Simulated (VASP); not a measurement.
A run of VASP 6.6.1 is set up as follows.

The input INCAR:

```
SYSTEM = NaI
PREC     = Accurate       ! precision mode
ENCUT    = 600            ! plane-wave cutoff, eV
EDIFF    = 1E-8           ! SCF threshold, eV
ISMEAR   = 0              ! smearing method
SIGMA    = 0.01           ! smearing width, eV
LREAL    = .FALSE.        ! projectors in reciprocal space
LASPH    = .TRUE.         ! aspherical terms in the spheres
NELM     = 60             ! most SCF steps
ALGO     = Normal         ! electronic algorithm
ISIF     = 3              ! what is computed and relaxed
LWAVE    = .FALSE.        ! write WAVECAR
LCHARG   = .FALSE.        ! write CHGCAR
GGA      = CA             ! functional
IBRION   = 6              ! ionic algorithm
NFREE    = 2            
POTIM    = 0.015          ! step
NSW      = 1              ! ionic steps
```

File KPOINTS:

```
regular mesh
0
G
  6 6 6
  0 0 0
```

POSCAR

```
NaI
1.0
    0.0000000000      2.9646795172      2.9646795172
    2.9646795172      0.0000000000      2.9646795172
    2.9646795172      2.9646795172      0.0000000000
Na I
1 1
Direct
    0.0000000000      0.0000000000      0.0000000000
    0.5000000000      0.5000000000      0.5000000000
```

Potentials or basis: VASP PAW LDA potentials, release 64 (Na_pv, I).

Run with:

```console
$ cat potpaw_LDA.64/Na_pv/POTCAR potpaw_LDA.64/I/POTCAR > POTCAR
$ mpirun -np 1 vasp_std > vasp.out
```

Question: Estimate the elastic constants C11, C12, C44.

Answer: 95, 17, 9 GPa.

Question: Estimate the Voigt bulk modulus.

Answer: 43 GPa.

Question: Estimate the highest phonon frequency at Γ, LO-TO splitting left out.

Answer: 189 cm⁻¹.

Phonon frequencies in cm⁻¹ (negative: imaginary):
```tsv
q point	frequencies
(0.000, 0.000, 0.000)	0 0 0 189 189 189
```

Pressure term: the cell is under a pressure of 5.1 GPa, the mean of the first three numbers on the first "in kB" line of OUTCAR. With IBRION = 6, VASP's tables follow a convention in which the nine constants of the upper-left block (C11, C12, …, C33) lack the cell's pressure, while stability, moduli and sound speeds follow from the slopes of stress against strain, which include it. So 5.1 GPa was added to those nine, and the others, such as C44, are unchanged. That makes C11 95 GPa in place of 90, and the Voigt bulk modulus 43 GPa in place of 38.

Caveat: the cell is under stress, which shifts elastic constants.

Time and hardware: the LDA elastic-constant run behind this (2 atoms in its input) needed 6.8 min of wall time on one MPI rank of AMD EPYC 7R43 (Zen 3). The host was shared with other jobs, which can slow a run.
